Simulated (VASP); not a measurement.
# HfC (P2_1/m) in VASP: a series of runs

Runs on HfC. Level: LDA. Tasks: single point.

Program: VASP 6.6.1. These are calculated values, not measurements. Logs are shortened: lines on timing, memory, paths and dates and some standing lists are left out, and cuts for length are marked.

**1. The cell of the first run**

The typed cell holds 4 atoms: a = 3.343 Å, b = 3.338 Å, c = 5.203 Å, α = 90.00°, β = 90.00°, γ = 119.86°.

**2. Single point, LDA**

Contents of INCAR:

```
SYSTEM = HfC
  ALGO = Normal
  EDIFF = 1E-6
  ENCUT = 520
  ISIF = 2
  ISMEAR = 1
  LASPH = .True.
  LCHARG = .True.
  LELF = .True.
  LREAL = .False.
  LVHAR = .True.
  LWAVE = .False.
  NBANDS = 22
  NELM = 80
  PREC = Accurate
  SIGMA = 0.05
```

Contents of KPOINTS:

```
k-points
0
Gamma
  12 12 7
  0 0 0
```

Contents of POSCAR:

```
HfC
1.0
    3.3428660000      0.0055714433      0.0000000000
   -1.6666079883      2.8922212783      0.0000000000
    0.0000000000      0.0000000000      5.2027140000
Hf C
2 2
Direct
    0.6666666667      0.3333333333      0.7500000000
    0.3333333333      0.6666666667      0.2500000000
    0.0000000000      0.0000000000      0.0000000000
    0.0000000000      0.0000000000      0.5000000000
```

Potentials or basis: VASP PAW LDA potentials, release 64 (Hf_pv, C).

The run is started by

```bash
$ cat potpaw_LDA.64/Hf_pv/POTCAR potpaw_LDA.64/C/POTCAR > POTCAR
$ mpirun -np 1 vasp_std > vasp.out
```

OUTCAR:

```text
SYSTEM = HfC
   EDIFF = 1E-6
   ENCUT = 520
   ISIF = 2
   ISMEAR = 1
   LASPH = .True.
   LREAL = .False.
   NELM = 80
   PREC = Accurate

 ion  position               nearest neighbor table
   1  0.667  0.333  0.750-   3 2.33   4 2.33   3 2.33   4 2.33   3 2.33   4 2.33   2 3.24   2 3.24
                             2 3.24   2 3.24   2 3.24   2 3.24
   2  0.333  0.667  0.250-   3 2.33   4 2.33   3 2.33   4 2.33   3 2.33   4 2.33   1 3.24   1 3.24
                             1 3.24   1 3.24   1 3.24   1 3.24
   3  0.000  0.000  0.000-   1 2.33   2 2.33   2 2.33   1 2.33   1 2.33   2 2.33
   4  0.000  0.000  0.500-   1 2.33   2 2.33   2 2.33   1 2.33   1 2.33   2 2.33

  Warning from LATTYP: Monoclinic adjustment (A1->A3, A2->A1, A3->A2)!
  LATTYP: Found a simple monoclinic cell.
 ALAT       =     3.3380422570
 B/A-ratio  =     1.5586123840
 C/A-ratio  =     1.0014464724
 COS(beta)  =    -0.4978323171

  Lattice vectors:

 A1 = (  -1.6666079883,   2.8922212783,   0.0000000000)
 A2 = (   0.0000000000,   0.0000000000,   5.2027140000)
 A3 = (   3.3428660000,   0.0055714433,   0.0000000000)

Analysis of symmetry for initial positions (statically):
=====================================================================
 Subroutine PRICEL returns:
 Original cell was already a primitive cell.

 Routine SETGRP: Setting up the symmetry group for a
 simple monoclinic supercell.

 Subroutine GETGRP returns: Found  4 space group operations
 (whereof  2 operations were pure point group operations)
 out of a pool of  4 trial point group operations.

The static configuration has the point symmetry S_2 .
 The point group associated with its full space group is C_2h.

Analysis of symmetry for dynamics (positions and initial velocities):
=====================================================================
 Subroutine PRICEL returns:
 Original cell was already a primitive cell.

 Routine SETGRP: Setting up the symmetry group for a
 simple monoclinic supercell.

 Subroutine GETGRP returns: Found  4 space group operations
 (whereof  2 operations were pure point group operations)
 out of a pool of  4 trial point group operations.

The dynamic configuration has the point symmetry S_2 .
 The point group associated with its full space group is C_2h.

 Subroutine INISYM returns: Found  4 space group operations
 (whereof  2 operations are pure point group operations),
 and found     1 'primitive' translations

----------------------------------------------------------------------------------------

                                     Primitive cell

  volume of cell :      50.3498

  direct lattice vectors                    reciprocal lattice vectors
     3.342866000  0.005571443  0.000000000     0.298857485  0.172213058  0.000000000
    -1.666607988  2.892221278  0.000000000    -0.000575705  0.345423268  0.000000000
     0.000000000  0.000000000  5.202714000     0.000000000  0.000000000  0.192207375

  length of vectors
     3.342870643  3.338042257  5.202714000     0.344924823  0.345423747  0.192207375

  position of ions in fractional coordinates (direct lattice)
     0.666666667  0.333333333  0.750000000
     0.333333333  0.666666667  0.250000000
     0.000000000  0.000000000  0.000000000
     0.000000000  0.000000000  0.500000000

  ion indices of the primitive-cell ions
   primitive index   ion index
                 1           1
                 2           2
                 3           3
                 4           4

----------------------------------------------------------------------------------------

 KPOINTS: k-points

Automatic generation of k-mesh.
 Grid dimensions read from file:
 generate k-points for:   12   12    7

 Generating k-lattice:

  Cartesian coordinates                     Fractional coordinates (reciprocal lattice)
     0.024904790  0.014351088  0.000000000     0.083333333  0.000000000  0.000000000
    -0.000047975  0.028785272  0.000000000     0.000000000  0.083333333  0.000000000
     0.000000000  0.000000000  0.027458196     0.000000000  0.000000000  0.142857143

  Length of vectors
     0.028743735  0.028785312  0.027458196

  Shift w.r.t. Gamma in fractional coordinates (k-lattice)
     0.000000000  0.000000000  0.000000000

 Subroutine IBZKPT returns following result:
 ===========================================

 Found    296 irreducible k-points:

 Following reciprocal coordinates:
            Coordinates               Weight
  0.000000  0.000000  0.000000      1.000000
  0.083333  0.000000  0.000000      2.000000
  0.166667  0.000000  0.000000      2.000000
  0.250000  0.000000  0.000000      2.000000
  0.333333  0.000000  0.000000      2.000000
  0.416667  0.000000  0.000000      2.000000
[... 16 lines left out ...]
  0.250000  0.166667  0.000000      2.000000
  0.333333  0.166667  0.000000      2.000000
 [... further k-points ...]
   k-points           NKPTS =    296   k-points in BZ     NKDIM =    296   number of bands    NBANDS=     22
   number of dos      NEDOS =    301   number of ions     NIONS =      4
   total plane-waves  NPLWV =  31360
   dimension x,y,z NGX =    28 NGY =   28 NGZ =   40
   dimension x,y,z NGXF=    56 NGYF=   56 NGZF=   80
   ions per type =               2   2
   NGX,Y,Z   is equivalent  to a cutoff of  13.92, 13.94, 12.78 a.u.
   NGXF,Y,Z  is equivalent  to a cutoff of  27.85, 27.89, 25.56 a.u.
 SYSTEM =  HfC
   PREC   = accura    normal or accurate (medium, high low for compatibility)
   ISTART =      0    job   : 0-new  1-cont  2-samecut
   ICHARG =      2    charge: 1-file 2-atom 10-const
   ISPIN  =      1    spin polarized calculation?
   LNONCOLLINEAR =      F non collinear calculations
   LSORBIT =      F    spin-orbit coupling
   LASPH  =      T    aspherical Exc in radial PAW
   ENCUT  =  520.0 eV  38.22 Ry    6.18 a.u.   6.22  6.21  9.67*2*pi/ulx,y,z
   NELM   =     80;   NELMIN=  2; NELMDL= -5     # of ELM steps
   EDIFF  = 0.1E-05   stopping-criterion for ELM
   LREAL  =      F    real-space projection
   EDIFFG = 0.1E-04   stopping-criterion for IOM
   NSW    =      0    number of steps for IOM
   IBRION =     -1    ionic relax: 0-MD 1-quasi-New 2-CG
   NFREE  =      0    steps in history (QN), initial steepest desc. (CG)
   ISIF   =      2    stress and relaxation
   ISYM   =      2    0-nonsym 1-usesym 2-fastsym
   POTIM  = 0.5000    time-step for ionic-motion
   TEBEG  =    0.0;   TEEND  =   0.0 temperature during run
   PSTRESS=    0.0 pullay stress
   NELECT =      28.0000    total number of electrons
   NUPDOWN=      -1.0000    fix difference up-down
   EMIN   =  10.00;   EMAX   =-10.00  energy-range for DOS
   EFERMI =   0.00;   METHOD = LEGACY
   ISMEAR =     1;   SIGMA  =   0.05  broadening in eV -4-tet -1-fermi 0-gaus
   EFERMI_NEDOS =   21; number of points for ismear=-14 and -15
   IALGO  =     38    algorithm
   IMIX   =      4    mixing-type and parameters
     AMIX     =   0.40;   BMIX     =  1.00
     AMIX_MAG =   1.60;   BMIX_MAG =  1.00
  volume/ion in A,a.u.               =      12.59        84.94
  Fermi-wavevector in a.u.,A,eV,Ry     =   1.346258  2.544059 24.659355  1.812411
  Thomas-Fermi vector in A             =   2.474105
   LORBIT       =      0    0 simple, 1 ext, 2 COOP (PROOUT), +10 PAW based schemes
   GGA     = CA    functional components
   LHFCALC =     F    Hartree Fock is set to
   AEXX    =    0.0000 exact exchange contribution
   IVDW    =     0    specifies the selected vdW correction
   LEPSILON=     F    determine dielectric tensor
   LRPA    =     F    only Hartree local field effects (RPA)
 non-spin polarized calculation
 Methfessel and Paxton  Order N= 1 SIGMA  =   0.05
  energy-cutoff  :      520.00
  volume of cell :       50.35
 maximum number of plane-waves:      1375
 NGX is ok and might be reduce to    28

 number of electron      28.0000002 magnetization

 Free energy of the ion-electron system (eV)
  ---------------------------------------------------
  ext. energy  EPLUGINS =         0.00000000
  ---------------------------------------------------
  free energy    TOTEN  =       -44.95128327 eV

  energy without entropy =      -44.95126931  energy(sigma->0) =      -44.95127861

 E-fermi :   6.3902     XC(G=0): -12.4801

 val. band max:        6.3184680331   @ k =  -0.0833   0.1667   0.0000
 cond. band min:       6.3993966972   @ k =   0.2500   0.5000   0.2857
 fundamental gap:      0.0809286641
 Fermi energy:         6.3902018160

 k-point     1 :       0.0000    0.0000    0.0000
  band No.  band energies     occupation
      1     -24.1711      2.00000
      2     -23.5845      2.00000
      3     -23.5817      2.00000
      4     -23.4927      2.00000
      5     -23.4899      2.00000
      6     -23.4162      2.00000
[... 14 lines left out ...]
     21      10.4095      0.00000
     22      14.3659      0.00000

 k-point     2 :       0.0833    0.0000    0.0000
  band No.  band energies     occupation
      1     -24.1547      2.00000
      2     -23.6175      2.00000
      3     -23.5946      2.00000
      4     -23.5238      2.00000
      5     -23.4912      2.00000
      6     -23.4225      2.00000
[... 14 lines left out ...]
     21      10.7627      0.00000
     22      14.0331      0.00000

 k-point     3 :       0.1667    0.0000    0.0000
  band No.  band energies     occupation
      1     -24.1077      2.00000
      2     -23.7087      2.00000
      3     -23.6269      2.00000
      4     -23.6063      2.00000
      5     -23.4971      2.00000
      6     -23.4419      2.00000
[... 14 lines left out ...]
     21      11.8354      0.00000
     22      13.3058      0.00000
[... 476 lines left out ...]
 k-point    23 :       0.2500    0.1667    0.0000
  band No.  band energies     occupation
      1     -23.9494      2.00000
      2     -23.9187      2.00000
      3     -23.8630      2.00000
      4     -23.7021      2.00000
      5     -23.5921      2.00000
      6     -23.5406      2.00000
[... 14 lines left out ...]
     21      12.3714      0.00000
     22      13.0572      0.00000

 k-point    24 :       0.3333    0.1667    0.0000
  band No.  band energies     occupation
      1     -24.0255      2.00000
      2     -23.8800      2.00000
      3     -23.8422      2.00000
      4     -23.7641      2.00000
      5     -23.6121      2.00000
      6     -23.5926      2.00000
[... 14 lines left out ...]
     21      12.8667      0.00000
     22      12.9789      0.00000

 [... further k-points ...]

------------------------ aborting loop because EDIFF is reached ----------------------------------------

  FORCE on cell =-STRESS in cart. coord.  units (eV):
  Direction    XX          YY          ZZ          XY          YZ          ZX
  --------------------------------------------------------------------------------------
  -------------------------------------------------------------------------------------
  Total       -3.9416526     -3.9425111     -3.8786844     -0.1514626      0.0000000      0.0000000
  in kB     -125.4271620   -125.4544804   -123.4234544     -4.8196848      0.0000000      0.0000000
  external PRESSURE =    -124.7683656 kB  Pullay stress =       0.0000000 kB

 VOLUME and BASIS-vectors are now :
 -----------------------------------------------------------------------------
  energy-cutoff  :      520.00
  volume of cell :       50.35
      direct lattice vectors                 reciprocal lattice vectors
     3.342866000  0.005571443  0.000000000     0.298857485  0.172213058  0.000000000
    -1.666607988  2.892221278  0.000000000    -0.000575705  0.345423268  0.000000000
     0.000000000  0.000000000  5.202714000     0.000000000  0.000000000  0.192207375

 POSITION                                       TOTAL-FORCE (eV/Angst)
 -----------------------------------------------------------------------------------
      1.67304      0.96779      3.90204         0.001771      0.000168     -0.000000
      0.00322      1.93000      1.30068        -0.001771     -0.000168      0.000000
      0.00000      0.00000      0.00000         0.000000      0.000000     -0.000000
      0.00000      0.00000      2.60136         0.000000      0.000000     -0.000000
 -----------------------------------------------------------------------------------
    total drift:                               -0.000000      0.000000     -0.000000

  FREE ENERGIE OF THE ION-ELECTRON SYSTEM (eV)
  ---------------------------------------------------
  free  energy   TOTEN  =       -44.9512832659 eV

  energy  without entropy=      -44.9512693091  energy(sigma->0) =      -44.95127861
```

It took 11 min on 1 thread of AMD EPYC 7R43 (Zen 3), shared host; peak memory 0.35 GiB.

Results:

| Item | Value |
| --- | --- |
| Free energy | -44.9513 eV |
| Pressure | -12.5 GPa |
| Band gap on the k mesh | zero (bands 14 and 15 overlap by 1.21 eV) |

Levels at points of the mesh, in eV from the Fermi level:
```tsv
k point	band 10	band 11	band 12	band 13	band 14	band 15	band 16	band 17	band 18	band 19
(0.00, 0.00, 0.00)	-3.20	-3.17	-1.30	-1.29	0.88	1.27	1.32	1.75	1.77	2.19
(0.50, 0.00, 0.00)	-4.11	-3.55	-3.34	-1.88	-1.17	1.33	4.18	4.61	4.67	5.36
(0.00, 0.50, 0.00)	-4.11	-3.57	-3.34	-1.88	-1.18	1.34	4.17	4.62	4.65	5.37
(0.50, 0.50, 0.00)	-4.10	-3.58	-3.34	-1.87	-1.19	1.34	4.17	4.64	4.64	5.38
```

Caveat: the cell stands under tension; spin-orbit coupling is left out, which moves the levels of the heavy elements.

(Continued in part 2 of 2.)

The gap in the log of VASP goes by the Fermi energy; the results here count the filled bands.